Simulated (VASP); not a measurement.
# Ti3N4 in VASP: relaxation of the atoms with PBE

Aim: the relaxation of the atoms of Ti3N4 with PBE.

Everything below comes from runs of VASP 6.6.1. Logs are shortened: lines on timing, memory, paths and dates and some standing lists are left out, and cuts for length are marked.

### Step 1. The cell of the first run

The cell holds a slab with vacuum, 7 atoms: a = 3.003 Å, b = 3.003 Å, c = 21.355 Å, α = 90.00°, β = 90.00°, γ = 120.00°.

### Step 2. Relaxation of the atoms, PBE

The input, INCAR:

```
SYSTEM = Ti3N4
PREC = Accurate
ENCUT = 520
EDIFF = 1E-6
ISMEAR = 0
SIGMA = 0.1
LREAL = .False.
LASPH = .True.
NELM = 60
ALGO = Normal
ISIF = 2
LWAVE = .False.
LCHARG = .False.
LDIPOL = .True.
IDIPOL = 3
DIPOL = 0.5 0.5 0.500
GGA = PE
IBRION = 2
NSW = 70
EDIFFG = -0.03
```

The input, KPOINTS:

```
regular mesh
0
Gamma
  12 12 1
  0 0 0
```

The input, POSCAR:

```
Ti3N4
1.0
    3.0028555063      0.0000000000      0.0000000000
   -1.5014277532      2.6005491524      0.0000000000
    0.0000000000      0.0000000000     21.3554637618
N Ti
4 3
Selective dynamics
Direct
    0.3333333333      0.6666666667      0.3277849677  F F F
    0.0000000000      0.0000000000      0.4425949892  F F F
    0.6666666667      0.3333333333      0.5574050108  T T T
    0.3333333333      0.6666666667      0.6722150323  T T T
    0.6666666667      0.3333333333      0.3851899785  F F F
    0.3333333333      0.6666666667      0.5000000000  T T T
    0.0000000000      0.0000000000      0.6148100215  T T T
```

Potentials or basis: VASP PAW PBE potentials, release 64 (N, Ti_sv).

On the command line:

```sh
$ cat potpaw_PBE.64/N/POTCAR potpaw_PBE.64/Ti_sv/POTCAR > POTCAR
$ mpirun -np 1 vasp_std > vasp.out
```

OUTCAR:

```text
SYSTEM = Ti3N4
   PREC = Accurate
   ENCUT = 520
   EDIFF = 1E-6
   ISMEAR = 0
   LREAL = .False.
   LASPH = .True.
   NELM = 60
   ISIF = 2
   GGA = PE
   IBRION = 2
   NSW = 70
   EDIFFG = -0.03

 ion  position               nearest neighbor table
   1  0.333  0.667  0.328-   5 2.12   5 2.12   5 2.12
   2  0.000  0.000  0.443-   5 2.12   5 2.12   5 2.12   6 2.12   6 2.12   6 2.12
   3  0.667  0.333  0.557-   7 2.12   7 2.12   7 2.12   6 2.12   6 2.12   6 2.12
   4  0.333  0.667  0.672-   7 2.12   7 2.12   7 2.12
   5  0.667  0.333  0.385-   2 2.12   2 2.12   2 2.12   1 2.12   1 2.12   1 2.12
   6  0.333  0.667  0.500-   3 2.12   2 2.12   3 2.12   2 2.12   2 2.12   3 2.12
   7  0.000  0.000  0.615-   3 2.12   3 2.12   3 2.12   4 2.12   4 2.12   4 2.12

  LATTYP: Found a hexagonal cell.
 ALAT       =     3.0028555063
 C/A-ratio  =     7.1117187347

  Lattice vectors:

 A1 = (   3.0028555063,   0.0000000000,   0.0000000000)
 A2 = (  -1.5014277532,   2.6005491524,   0.0000000000)
 A3 = (   0.0000000000,   0.0000000000,  21.3554637618)

Analysis of symmetry for initial positions (statically):
=====================================================================
 Subroutine PRICEL returns:
 Original cell was already a primitive cell.

 Routine SETGRP: Setting up the symmetry group for a
 hexagonal supercell.

 Subroutine GETGRP returns: Found 12 space group operations
 (whereof  6 operations were pure point group operations)
 out of a pool of 24 trial point group operations.

The static configuration has the point symmetry C_3v.
 The point group associated with its full space group is D_3d.

Analysis of symmetry for dynamics (positions and initial velocities):
=====================================================================
 Subroutine PRICEL returns:
 Original cell was already a primitive cell.

 Routine SETGRP: Setting up the symmetry group for a
 hexagonal supercell.

 Subroutine GETGRP returns: Found 12 space group operations
 (whereof  6 operations were pure point group operations)
 out of a pool of 24 trial point group operations.

The dynamic configuration has the point symmetry C_3v.
 The point group associated with its full space group is D_3d.

Analysis of constrained symmetry for selective dynamics:
=====================================================================
 Subroutine PRICEL returns:
 Original cell was already a primitive cell.

 Routine SETGRP: Setting up the symmetry group for a
 hexagonal supercell.

 Subroutine GETGRP returns: Found  6 space group operations
 (whereof  6 operations were pure point group operations)
 out of a pool of 24 trial point group operations.

The constrained configuration has the point symmetry C_3v.

 Subroutine INISYM returns: Found  6 space group operations
 (whereof  6 operations are pure point group operations),
 and found     1 'primitive' translations

----------------------------------------------------------------------------------------

                                     Primitive cell

  volume of cell :     166.7664

  direct lattice vectors                    reciprocal lattice vectors
     3.002855506  0.000000000  0.000000000     0.333016357  0.192267083  0.000000000
    -1.501427753  2.600549152  0.000000000     0.000000000  0.384534166  0.000000000
     0.000000000  0.000000000 21.355463762     0.000000000  0.000000000  0.046826424

  length of vectors
     3.002855506  3.002855506 21.355463762     0.384534166  0.384534166  0.046826424

  position of ions in fractional coordinates (direct lattice)
     0.333333333  0.666666667  0.327784968
     0.000000000  0.000000000  0.442594989
     0.666666667  0.333333333  0.557405011
     0.333333333  0.666666667  0.672215032
     0.666666667  0.333333333  0.385189979
     0.333333333  0.666666667  0.500000000
     0.000000000  0.000000000  0.614810021

  ion indices of the primitive-cell ions
   primitive index   ion index
                 1           1
                 2           2
                 3           3
                 4           4
                 5           5
                 6           6
                 7           7

----------------------------------------------------------------------------------------

 KPOINTS: regular mesh

Automatic generation of k-mesh.
 Grid dimensions read from file:
 generate k-points for:   12   12    1

 Generating k-lattice:

  Cartesian coordinates                     Fractional coordinates (reciprocal lattice)
     0.027751363  0.016022257  0.000000000     0.083333333 -0.000000000  0.000000000
     0.000000000  0.032044514  0.000000000     0.000000000  0.083333333  0.000000000
     0.000000000  0.000000000  0.046826424     0.000000000  0.000000000  1.000000000

  Length of vectors
     0.032044514  0.032044514  0.046826424

  Shift w.r.t. Gamma in fractional coordinates (k-lattice)
     0.000000000  0.000000000  0.000000000

 Subroutine IBZKPT returns following result:
 ===========================================

 Found     19 irreducible k-points:

 Following reciprocal coordinates:
            Coordinates               Weight
  0.000000  0.000000  0.000000      1.000000
  0.083333 -0.000000  0.000000      6.000000
  0.166667 -0.000000  0.000000      6.000000
  0.250000  0.000000  0.000000      6.000000
  0.333333 -0.000000  0.000000      6.000000
  0.416667 -0.000000  0.000000      6.000000
[... 11 lines left out ...]
  0.333333  0.250000  0.000000     12.000000
  0.333333  0.333333  0.000000      2.000000
   k-points           NKPTS =     19   k-points in BZ     NKDIM =     19   number of bands    NBANDS=     33
   number of dos      NEDOS =    301   number of ions     NIONS =      7
   total plane-waves  NPLWV =  92160
   dimension x,y,z NGX =    24 NGY =   24 NGZ =  160
   dimension x,y,z NGXF=    48 NGYF=   48 NGZF=  320
   ions per type =               4   3
   NGX,Y,Z   is equivalent  to a cutoff of  13.29, 13.29, 12.46 a.u.
   NGXF,Y,Z  is equivalent  to a cutoff of  26.57, 26.57, 24.91 a.u.
 SYSTEM =  Ti3N4
   PREC   = accura    normal or accurate (medium, high low for compatibility)
   ISTART =      0    job   : 0-new  1-cont  2-samecut
   ICHARG =      2    charge: 1-file 2-atom 10-const
   ISPIN  =      1    spin polarized calculation?
   LNONCOLLINEAR =      F non collinear calculations
   LSORBIT =      F    spin-orbit coupling
   LASPH  =      T    aspherical Exc in radial PAW
   ENCUT  =  520.0 eV  38.22 Ry    6.18 a.u.   5.58  5.58 39.71*2*pi/ulx,y,z
   NELM   =     60;   NELMIN=  2; NELMDL= -5     # of ELM steps
   EDIFF  = 0.1E-05   stopping-criterion for ELM
   LREAL  =      F    real-space projection
   EDIFFG = -.3E-01   stopping-criterion for IOM
   NSW    =     70    number of steps for IOM
   IBRION =      2    ionic relax: 0-MD 1-quasi-New 2-CG
   NFREE  =      1    steps in history (QN), initial steepest desc. (CG)
   ISIF   =      2    stress and relaxation
   ISYM   =      2    0-nonsym 1-usesym 2-fastsym
   POTIM  = 0.5000    time-step for ionic-motion
   TEBEG  =    0.0;   TEEND  =   0.0 temperature during run
   PSTRESS=    0.0 pullay stress
   NELECT =      56.0000    total number of electrons
   NUPDOWN=      -1.0000    fix difference up-down
   EMIN   =  10.00;   EMAX   =-10.00  energy-range for DOS
   EFERMI =   0.00;   METHOD = LEGACY
   ISMEAR =     0;   SIGMA  =   0.10  broadening in eV -4-tet -1-fermi 0-gaus
   EFERMI_NEDOS =   21; number of points for ismear=-14 and -15
   IALGO  =     38    algorithm
   IMIX   =      4    mixing-type and parameters
     AMIX     =   0.40;   BMIX     =  1.00
     AMIX_MAG =   1.60;   BMIX_MAG =  1.00
  volume/ion in A,a.u.               =      23.82       160.77
  Fermi-wavevector in a.u.,A,eV,Ry     =   1.137893  2.150306 17.616823  1.294800
  Thomas-Fermi vector in A             =   2.274598
   LORBIT       =      0    0 simple, 1 ext, 2 COOP (PROOUT), +10 PAW based schemes
   GGA     = PE    functional components
   LHFCALC =     F    Hartree Fock is set to
   AEXX    =    0.0000 exact exchange contribution
   IVDW    =     0    specifies the selected vdW correction
   LEPSILON=     F    determine dielectric tensor
   LRPA    =     F    only Hartree local field effects (RPA)
 conjugate gradient relaxation of ions
 non-spin polarized calculation
 Gauss-broadening in eV      SIGMA  =   0.10
  energy-cutoff  :      520.00
  volume of cell :      166.77
 maximum number of plane-waves:      4567
 NGX is ok and might be reduce to    24
   NGX = 11   NGY = 11   NGZ = 79

--------------------------------------- Ionic step        1  -------------------------------------------

 number of electron      56.0000011 magnetization

 Free energy of the ion-electron system (eV)
  ---------------------------------------------------
  ext. energy  EPLUGINS =         0.00000000
  ---------------------------------------------------
  free energy    TOTEN  =       -63.09083186 eV

  energy without entropy =      -63.07688463  energy(sigma->0) =      -63.08385824

------------------------ aborting loop because EDIFF is reached ----------------------------------------

 vacuum level on the upper side and lower side of the slab       (xc-potential included)        -0.167        -0.164

  FORCE on cell =-STRESS in cart. coord.  units (eV):
  Direction    XX          YY          ZZ          XY          YZ          ZX
  --------------------------------------------------------------------------------------
  -------------------------------------------------------------------------------------
  Total       -1.9233744     -1.9233744     -7.2061604      0.0000000     -0.0000000      0.0000000
  in kB      -18.4784651    -18.4784651    -69.2318599      0.0000000     -0.0000000      0.0000000
  external PRESSURE =     -35.3962633 kB  Pullay stress =       0.0000000 kB
[... 22 lines left out ...]
  FREE ENERGIE OF THE ION-ELECTRON SYSTEM (eV)
  ---------------------------------------------------
  free  energy   TOTEN  =       -63.0908318563 eV

  energy  without entropy=      -63.0768846314  energy(sigma->0) =      -63.08385824

 dipolmoment           0.000000      0.000000      0.000939 electrons x Angstroem

--------------------------------------- Ionic step        2  -------------------------------------------

 number of electron      56.0000009 magnetization

------------------------ aborting loop because EDIFF is reached ----------------------------------------
[... 71 lines left out ...]
  FREE ENERGIE OF THE ION-ELECTRON SYSTEM (eV)
  ---------------------------------------------------
  free  energy   TOTEN  =       -64.4238846354 eV

  energy  without entropy=      -64.4158529614  energy(sigma->0) =      -64.41986880

[... ionic steps 4 to 9 ...]

--------------------------------------- Ionic step       10  -------------------------------------------

 number of electron      56.0000017 magnetization

------------------------ aborting loop because EDIFF is reached ----------------------------------------
[... 77 lines left out ...]
--------------------------------------- Ionic step       12  -------------------------------------------

 number of electron      56.0000013 magnetization

 dipolmoment           0.000000      0.000000     -0.055951 electrons x Angstroem

 Free energy of the ion-electron system (eV)
  ---------------------------------------------------
  ext. energy  EPLUGINS =         0.00000000
  ---------------------------------------------------
  free energy    TOTEN  =       -64.44129257 eV

  energy without entropy =      -64.43256066  energy(sigma->0) =      -64.43692662

 E-fermi :  -0.7199     XC(G=0):  -5.7757

 val. band max:       -0.7525383372   @ k =   0.0833   0.0833   0.0000
 cond. band min:      -0.6978664759   @ k =   0.4167  -0.0000   0.0000
 fundamental gap:      0.0546718614
 Fermi energy:        -0.7199172067

 k-point     1 :       0.0000    0.0000    0.0000
  band No.  band energies     occupation
      1     -58.6885      2.00000
      2     -57.6742      2.00000
      3     -57.3646      2.00000
      4     -35.0316      2.00000
      5     -34.7216      2.00000
      6     -34.7216      2.00000
[... 673 lines left out ...]
     32       1.3362      0.00000
     33       1.5937      0.00000

------------------------ aborting loop because EDIFF is reached ----------------------------------------

 vacuum level on the upper side and lower side of the slab       (xc-potential included)        -0.640         0.624

  FORCE on cell =-STRESS in cart. coord.  units (eV):
  Direction    XX          YY          ZZ          XY          YZ          ZX
  --------------------------------------------------------------------------------------
  -------------------------------------------------------------------------------------
  Total        0.8998141      0.8998141     -3.8324298     -0.0000000      0.0000000      0.0000000
  in kB        8.6447980      8.6447980    -36.8193635     -0.0000000      0.0000000      0.0000000
  external PRESSURE =      -6.5099225 kB  Pullay stress =       0.0000000 kB
[... 22 lines left out ...]
  FREE ENERGIE OF THE ION-ELECTRON SYSTEM (eV)
  ---------------------------------------------------
  free  energy   TOTEN  =       -64.4412925741 eV

  energy  without entropy=      -64.4325606628  energy(sigma->0) =      -64.43692662

 reached required accuracy - stopping structural energy minimisation

 vacuum level on the upper side and lower side of the slab         5.978         7.274
```

Wall time 15 min (1 thread of Intel Xeon Platinum 8488C (Sapphire Rapids), shared host); peak memory 0.34 GiB.

What came out:

| Quantity | Value |
| --- | --- |
| Free energy | -64.4413 eV |
| Energy gained by relaxing | 192.9 meV/atom |
| Ionic steps | 12 |
| Band gap on the k mesh | zero (bands 28 and 29 overlap by 0.05 eV) |

The path:
```csv
step,energy change (eV),largest force on free atoms (eV/Å),pressure (GPa)
1,0.0000,5.6531,-3.54
2,-1.3248,0.8399,-0.65
3,-1.3331,0.8343,-0.98
4,-1.3328,0.8318,-1.07
5,-1.3452,0.3866,-0.84
6,-1.3490,0.0920,-0.93
7,-1.3494,0.0520,-0.89
8,-1.3497,0.0610,-0.82
9,-1.3499,0.0471,-0.81
10,-1.3500,0.0521,-0.80
11,-1.3502,0.0394,-0.76
12,-1.3505,0.0027,-0.65
```

Final structure:
```
CELL_PARAMETERS angstrom
3.00286 0.00000 0.00000
-1.50143 2.60055 0.00000
0.00000 0.00000 21.35546
ATOMIC_POSITIONS crystal
N 0.33333 0.66667 0.32778
N 0.00000 0.00000 0.44260
N 0.66667 0.33333 0.55367
N 0.33333 0.66667 0.66188
Ti 0.66667 0.33333 0.38519
Ti 0.33333 0.66667 0.50098
Ti 0.00000 0.00000 0.62553
```
